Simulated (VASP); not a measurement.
# Cu (Fm-3m) in VASP: further runs

The runs below take Cu through single point, relaxation of cell and atoms, with r2SCAN.

Program: VASP 6.6.1. These are calculated values, not measurements. Logs are shortened: lines on timing, memory, paths and dates and some standing lists are left out, and cuts for length are marked.

### Step 1. The cell of the first run

The structure is cubic, space group Fm-3m (No. 225). Conventional cell: a = 3.577 Å, b = 3.577 Å, c = 3.577 Å, α = 90.00°, β = 90.00°, γ = 90.00°. Cu (site symmetry m-3m) has 12 Cu at 2.53 Å within 3.3 Å.

### Step 2. Single point, r2SCAN

Input file POSCAR:

```
Cu
1.0
    0.0000000000      1.7883288608      1.7883288608
    1.7883288608      0.0000000000      1.7883288608
    1.7883288608      1.7883288608      0.0000000000
Cu
1
Direct
    0.0000000000      0.0000000000      0.0000000000
```

Input file INCAR.step1:

```
SYSTEM = Cu
  PREC = Accurate
  ENCUT = 520
  ISMEAR = 0
  SIGMA = 0.1
  LREAL = .FALSE.
  LASPH = .TRUE.
  NELM = 100
  NBANDS = 12
  GGA = PE
  ALGO = Normal
  EDIFF = 1E-4
  LWAVE = .TRUE.
  LCHARG = .FALSE.
```

Input file INCAR.step2:

```
SYSTEM = Cu
  PREC = Accurate
  ENCUT = 520
  EDIFF = 1E-6
  ISMEAR = 0
  SIGMA = 0.1
  LREAL = .FALSE.
  LASPH = .TRUE.
  NELM = 100
  ALGO = Normal
  ISIF = 2
  LWAVE = .FALSE.
  LCHARG = .FALSE.
  METAGGA = R2SCAN
  LMIXTAU = .TRUE.
  NBANDS = 12
  ISTART = 1
```

Input file KPOINTS:

```
Automatic mesh
0
G
  20 20 20
  0 0 0
```

Potentials or basis: VASP PAW PBE potentials, release 64 (Cu).

On the command line:

```bash
$ cat potpaw_PBE.64/Cu/POTCAR > POTCAR
$ cp INCAR.step1 INCAR
$ mpirun -np 1 vasp_std > vasp.out
$ cp INCAR.step2 INCAR
$ mpirun -np 1 vasp_std > vasp.out
```

OUTCAR:

```text
SYSTEM = Cu
   PREC = Accurate
   ENCUT = 520
   EDIFF = 1E-6
   ISMEAR = 0
   LREAL = .FALSE.
   LASPH = .TRUE.
   NELM = 100
   ISIF = 2
   METAGGA = R2SCAN
   ISTART = 1

 ion  position               nearest neighbor table
   1  0.000  0.000  0.000-

  LATTYP: Found a face centered cubic cell.
 ALAT       =     3.5766577216

  Lattice vectors:

 A1 = (   0.0000000000,   1.7883288608,   1.7883288608)
 A2 = (   1.7883288608,   0.0000000000,   1.7883288608)
 A3 = (   1.7883288608,   1.7883288608,   0.0000000000)

Analysis of symmetry for initial positions (statically):
=====================================================================
 Subroutine PRICEL returns:
 Original cell was already a primitive cell.

 Routine SETGRP: Setting up the symmetry group for a
 face centered cubic supercell.

 Subroutine GETGRP returns: Found 48 space group operations
 (whereof 48 operations were pure point group operations)
 out of a pool of 48 trial point group operations.

The static configuration has the point symmetry O_h .

Analysis of symmetry for dynamics (positions and initial velocities):
=====================================================================
 Subroutine PRICEL returns:
 Original cell was already a primitive cell.

 Routine SETGRP: Setting up the symmetry group for a
 face centered cubic supercell.

 Subroutine GETGRP returns: Found 48 space group operations
 (whereof 48 operations were pure point group operations)
 out of a pool of 48 trial point group operations.

The dynamic configuration has the point symmetry O_h .

 Subroutine INISYM returns: Found 48 space group operations
 (whereof 48 operations are pure point group operations),
 and found     1 'primitive' translations

----------------------------------------------------------------------------------------

                                     Primitive cell

  volume of cell :      11.4386

  direct lattice vectors                    reciprocal lattice vectors
     0.000000000  1.788328861  1.788328861    -0.279590634  0.279590634  0.279590634
     1.788328861  0.000000000  1.788328861     0.279590634 -0.279590634  0.279590634
     1.788328861  1.788328861  0.000000000     0.279590634  0.279590634 -0.279590634

  length of vectors
     2.529078929  2.529078929  2.529078929     0.484265183  0.484265183  0.484265183

  position of ions in fractional coordinates (direct lattice)
     0.000000000  0.000000000  0.000000000

  ion indices of the primitive-cell ions
   primitive index   ion index
                 1           1

----------------------------------------------------------------------------------------

 KPOINTS: Automatic mesh

Automatic generation of k-mesh.
 Grid dimensions read from file:
 generate k-points for:   20   20   20

 Generating k-lattice:

  Cartesian coordinates                     Fractional coordinates (reciprocal lattice)
    -0.013979532  0.013979532  0.013979532     0.050000000  0.000000000  0.000000000
     0.013979532 -0.013979532  0.013979532     0.000000000  0.050000000  0.000000000
     0.013979532  0.013979532 -0.013979532     0.000000000  0.000000000  0.050000000

  Length of vectors
     0.024213259  0.024213259  0.024213259

  Shift w.r.t. Gamma in fractional coordinates (k-lattice)
     0.000000000  0.000000000  0.000000000

 Subroutine IBZKPT returns following result:
 ===========================================

 Found    256 irreducible k-points:

 Following reciprocal coordinates:
            Coordinates               Weight
  0.000000  0.000000  0.000000      1.000000
  0.050000  0.000000  0.000000      8.000000
  0.100000  0.000000  0.000000      8.000000
  0.150000  0.000000  0.000000      8.000000
  0.200000  0.000000  0.000000      8.000000
  0.250000  0.000000  0.000000      8.000000
[... 16 lines left out ...]
 -0.400000  0.050000  0.000000     24.000000
 -0.350000  0.050000  0.000000     24.000000
 [... further k-points ...]
   k-points           NKPTS =    256   k-points in BZ     NKDIM =    256   number of bands    NBANDS=     12
   number of dos      NEDOS =    301   number of ions     NIONS =      1
   total plane-waves  NPLWV =   8000
   dimension x,y,z NGX =    20 NGY =   20 NGZ =   20
   dimension x,y,z NGXF=    40 NGYF=   40 NGZF=   40
   ions per type =               1
   NGX,Y,Z   is equivalent  to a cutoff of  13.15, 13.15, 13.15 a.u.
   NGXF,Y,Z  is equivalent  to a cutoff of  26.29, 26.29, 26.29 a.u.
 SYSTEM =  Cu
   PREC   = accura    normal or accurate (medium, high low for compatibility)
   ISTART =      1    job   : 0-new  1-cont  2-samecut
   ICHARG =      0    charge: 1-file 2-atom 10-const
   ISPIN  =      1    spin polarized calculation?
   LNONCOLLINEAR =      F non collinear calculations
   LSORBIT =      F    spin-orbit coupling
   LASPH  =      T    aspherical Exc in radial PAW
   ENCUT  =  520.0 eV  38.22 Ry    6.18 a.u.   4.70  4.70  4.70*2*pi/ulx,y,z
   NELM   =    100;   NELMIN=  2; NELMDL=  0     # of ELM steps
   EDIFF  = 0.1E-05   stopping-criterion for ELM
   LREAL  =      F    real-space projection
   EDIFFG = 0.1E-04   stopping-criterion for IOM
   NSW    =      0    number of steps for IOM
   IBRION =     -1    ionic relax: 0-MD 1-quasi-New 2-CG
   NFREE  =      0    steps in history (QN), initial steepest desc. (CG)
   ISIF   =      2    stress and relaxation
   ISYM   =      2    0-nonsym 1-usesym 2-fastsym
   POTIM  = 0.5000    time-step for ionic-motion
   TEBEG  =    0.0;   TEEND  =   0.0 temperature during run
   PSTRESS=    0.0 pullay stress
   NELECT =      11.0000    total number of electrons
   NUPDOWN=      -1.0000    fix difference up-down
   EMIN   =  10.00;   EMAX   =-10.00  energy-range for DOS
   EFERMI =   0.00;   METHOD = LEGACY
   ISMEAR =     0;   SIGMA  =   0.10  broadening in eV -4-tet -1-fermi 0-gaus
   EFERMI_NEDOS =   21; number of points for ismear=-14 and -15
   IALGO  =     38    algorithm
   IMIX   =      4    mixing-type and parameters
     AMIX     =   0.40;   BMIX     =  1.00
     AMIX_MAG =   1.60;   BMIX_MAG =  1.00
  volume/ion in A,a.u.               =      11.44        77.19
  Fermi-wavevector in a.u.,A,eV,Ry     =   1.615902  3.053612 35.526705  2.611139
  Thomas-Fermi vector in A             =   2.710575
   LORBIT       =      0    0 simple, 1 ext, 2 COOP (PROOUT), +10 PAW based schemes
   METAGGA = R2SCAN    functional components
   LHFCALC =     F    Hartree Fock is set to
   AEXX    =    0.0000 exact exchange contribution
   IVDW    =     0    specifies the selected vdW correction
   LEPSILON=     F    determine dielectric tensor
   LRPA    =     F    only Hartree local field effects (RPA)
 non-spin polarized calculation
 Gauss-broadening in eV      SIGMA  =   0.10
  energy-cutoff  :      520.00
  volume of cell :       11.44
 maximum number of plane-waves:       331
   NGX =  9   NGY =  9   NGZ =  9

 number of electron      11.0000012 magnetization

 Free energy of the ion-electron system (eV)
  ---------------------------------------------------
  ext. energy  EPLUGINS =         0.00000000
  ---------------------------------------------------
  free energy    TOTEN  =       -10.82812290 eV

  energy without entropy =      -10.82694714  energy(sigma->0) =      -10.82753502

 E-fermi :   7.7669     XC(G=0): -13.9608

 val. band max:        7.7631404413   @ k =   0.5000   0.2500   0.1000
 cond. band min:       7.8095863676   @ k =  -0.4500   0.1000   0.0000
 fundamental gap:      0.0464459263
 Fermi energy:         7.7669431962

 k-point     1 :       0.0000    0.0000    0.0000
  band No.  band energies     occupation
      1      -2.1262      2.00000
      2       4.5605      2.00000
      3       4.5605      2.00000
      4       4.5605      2.00000
      5       5.4186      2.00000
      6       5.4186      2.00000
      7      31.4457      0.00000
      8      34.7342      0.00000
      9      34.7342      0.00000
     10      34.7346      0.00000
     11      37.1511      0.00000
     12      37.1511      0.00000

 k-point     2 :       0.0500    0.0000    0.0000
  band No.  band energies     occupation
      1      -2.0292      2.00000
      2       4.5391      2.00000
      3       4.5791      2.00000
      4       4.5792      2.00000
      5       5.4111      2.00000
      6       5.4111      2.00000
      7      30.9846      0.00000
      8      33.3389      0.00000
      9      34.3906      0.00000
     10      34.3908      0.00000
     11      37.6285      0.00000
     12      37.6285      0.00000

 k-point     3 :       0.1000    0.0000    0.0000
  band No.  band energies     occupation
      1      -1.7410      2.00000
      2       4.4796      2.00000
      3       4.6288      2.00000
      4       4.6289      2.00000
      5       5.3942      2.00000
      6       5.3942      2.00000
      7      29.0356      0.00000
      8      32.4474      0.00000
      9      33.7469      0.00000
     10      33.7471      0.00000
     11      38.6344      0.00000
     12      38.6345      0.00000

 k-point     4 :       0.1500    0.0000    0.0000
  band No.  band energies     occupation
      1      -1.2703      2.00000
      2       4.3967      2.00000
      3       4.6896      2.00000
      4       4.6897      2.00000
      5       5.3868      2.00000
      6       5.3869      2.00000
      7      26.3823      0.00000
      8      32.1328      0.00000
      9      33.1172      0.00000
     10      33.1173      0.00000
     11      39.1354      0.00000
     12      39.5660      0.00000

 k-point     5 :       0.2000    0.0000    0.0000
  band No.  band energies     occupation
      1      -0.6358      2.00000
      2       4.3160      2.00000
      3       4.7281      2.00000
      4       4.7282      2.00000
      5       5.4195      2.00000
      6       5.4196      2.00000
      7      23.6786      0.00000
      8      31.8194      0.00000
      9      32.5802      0.00000
     10      32.5803      0.00000
     11      39.1412      0.00000
     12      39.2209      0.00000
[... 228 lines left out ...]
      1       2.4228      2.00000
      2       4.4767      2.00000
      3       4.5443      2.00000
      4       5.6520      2.00000
      5       6.0373      2.00000
      6       7.0587      2.00000
      7      12.0442      0.00000
      8      29.2240      0.00000
      9      30.6086      0.00000
     10      30.7811      0.00000
     11      35.2866      0.00000
     12      35.4771      0.00000

 k-point    22 :      -0.4500    0.0500    0.0000
  band No.  band energies     occupation
      1       2.4058      2.00000
      2       4.4855      2.00000
      3       4.5447      2.00000
      4       5.6316      2.00000
      5       5.9982      2.00000
      6       6.9347      2.00000
      7      12.2857      0.00000
      8      28.9941      0.00000
      9      30.7163      0.00000
     10      31.1453      0.00000
     11      34.8758      0.00000
     12      35.7493      0.00000

 k-point    23 :      -0.4000    0.0500    0.0000
  band No.  band energies     occupation
      1       2.2630      2.00000
      2       4.5206      2.00000
      3       4.5706      2.00000
      4       5.3083      2.00000
      5       5.9032      2.00000
      6       6.3998      2.00000
      7      13.6734      0.00000
      8      28.8402      0.00000
      9      30.9060      0.00000
     10      31.8410      0.00000
     11      34.6733      0.00000
     12      36.1502      0.00000

 k-point    24 :      -0.3500    0.0500    0.0000
  band No.  band energies     occupation
      1       1.9028      2.00000
      2       4.5760      2.00000
      3       4.6185      2.00000
      4       4.7546      2.00000
      5       5.7650      2.00000
      6       6.0687      2.00000
      7      15.6149      0.00000
      8      28.8033      0.00000
      9      31.2922      0.00000
     10      32.6163      0.00000
     11      34.7460      0.00000
     12      36.6297      0.00000

 [... further k-points ...]

------------------------ aborting loop because EDIFF is reached ----------------------------------------

  FORCE on cell =-STRESS in cart. coord.  units (eV):
  Direction    XX          YY          ZZ          XY          YZ          ZX
  --------------------------------------------------------------------------------------
  -------------------------------------------------------------------------------------
  Total        0.0349005      0.0349005      0.0349005      0.0000000     -0.0000000     -0.0000000
  in kB        4.8884372      4.8884372      4.8884372      0.0000000     -0.0000000     -0.0000000
  external PRESSURE =       4.8884372 kB  Pullay stress =       0.0000000 kB

 VOLUME and BASIS-vectors are now :
 -----------------------------------------------------------------------------
  energy-cutoff  :      520.00
  volume of cell :       11.44
      direct lattice vectors                 reciprocal lattice vectors
     0.000000000  1.788328861  1.788328861    -0.279590634  0.279590634  0.279590634
     1.788328861  0.000000000  1.788328861     0.279590634 -0.279590634  0.279590634
     1.788328861  1.788328861  0.000000000     0.279590634  0.279590634 -0.279590634

 POSITION                                       TOTAL-FORCE (eV/Angst)
 -----------------------------------------------------------------------------------
      0.00000      0.00000      0.00000        -0.000000     -0.000000      0.000000
 -----------------------------------------------------------------------------------
    total drift:                                0.000000      0.000000      0.000000

  FREE ENERGIE OF THE ION-ELECTRON SYSTEM (eV)
  ---------------------------------------------------
  free  energy   TOTEN  =       -10.8281228976 eV

  energy  without entropy=      -10.8269471378  energy(sigma->0) =      -10.82753502
```

Wall time 3.6 min (1 thread of Intel Xeon 8259CL, shared host); peak memory 0.16 GiB.

Results:

```yaml
Free_energy: -10.8281 eV
Pressure: 0.5 GPa
Band_gap_on_the_k_mesh: zero (an odd number of electrons rules out a gap without spin polarisation)
```

Caveat: the PAW data sets were made with another functional, which shifts forces and pressure a little.

### Step 3. Relaxation of cell and atoms, r2SCAN

This run uses another cell than the first one, of 11.51 Å³/atom.

Input file POSCAR:

```
Cu
1.0
    0.0000000000      1.7921447151      1.7921447151
    1.7921447151      0.0000000000      1.7921447151
    1.7921447151      1.7921447151      0.0000000000
Cu
1
Direct
    0.0000000000      0.0000000000      0.0000000000
```

Input file INCAR.step1:

```
ALGO = Normal ; EDIFF = 1E-4
ENCUT = 600 ; GGA = PE
ISMEAR = 0 ; LASPH = True
LCHARG = False ; LREAL = False
LWAVE = True ; NELM = 100
PREC = Accurate ; SIGMA = 0.1
```

Input file INCAR.step2:

```
ALGO = Normal ; EDIFF = 1E-7
EDIFFG = -0.01 ; ENCUT = 600
IBRION = 2 ; ISIF = 3
ISMEAR = 0 ; ISTART = 1
LASPH = True ; LCHARG = False
LMIXTAU = True ; LREAL = False
LWAVE = False ; METAGGA = R2SCAN
NELM = 100 ; NSW = 80
PREC = Accurate ; SIGMA = 0.1
```

Input file KPOINTS:

```
k-points
0
Gamma
  20 20 20
```

Potentials or basis: VASP PAW PBE potentials, release 64 (Cu).

On the command line:

```bash
$ cat potpaw_PBE.64/Cu/POTCAR > POTCAR
$ cp INCAR.step1 INCAR
$ mpirun -np 1 vasp_std > vasp.out
$ cp INCAR.step2 INCAR
$ mpirun -np 1 vasp_std > vasp.out
```

Wall time 7.2 min (1 thread of Intel Xeon 8259CL, shared host); peak memory 0.16 GiB.

The run converged. Its results:

* Free energy: -10.8285 eV
* Relaxed volume: 11.49 Å³/atom
* Relaxed cell: a = 2.533 Å, b = 2.533 Å, c = 2.533 Å, α = 60.00°, β = 60.00°, γ = 60.00°
* Space group after relaxing (to 0.1 Å): Fm-3m (No. 225)
* Energy gained by relaxing: 0.0 meV/atom
* Ionic steps: 3
* Pressure after relaxing: -0.1 GPa
* Band gap on the k mesh: zero (an odd number of electrons rules out a gap without spin polarisation)

Final structure:
```yaml
crystal:
  lattice:
    - [0.00000, 1.79103, 1.79103]
    - [1.79103, 0.00000, 1.79103]
    - [1.79103, 1.79103, 0.00000]
  atoms:
    - { symbol: Cu, position: [0.00000, 0.00000, 0.00000] }
```

Levels at points of the mesh, in eV from the Fermi level:
| k point | band 4 | band 5 | band 6 | band 7 | band 8 | band 9 |
| --- | --- | --- | --- | --- | --- | --- |
| (0.00, 0.00, 0.00) | -3.19 | -2.34 | -2.34 | 23.64 | 26.89 | 26.89 |
| (0.50, 0.00, 0.00) | -1.73 | -1.73 | -1.10 | 4.15 | 22.13 | 23.62 |
| (0.50, 0.50, 0.00) | -1.57 | -1.57 | 1.60 | 7.66 | 14.02 | 14.02 |

Caveat: the PAW data sets were made with another functional, which shifts forces and pressure a little.

The gap in the log of VASP goes by the Fermi energy; the results here count the filled bands.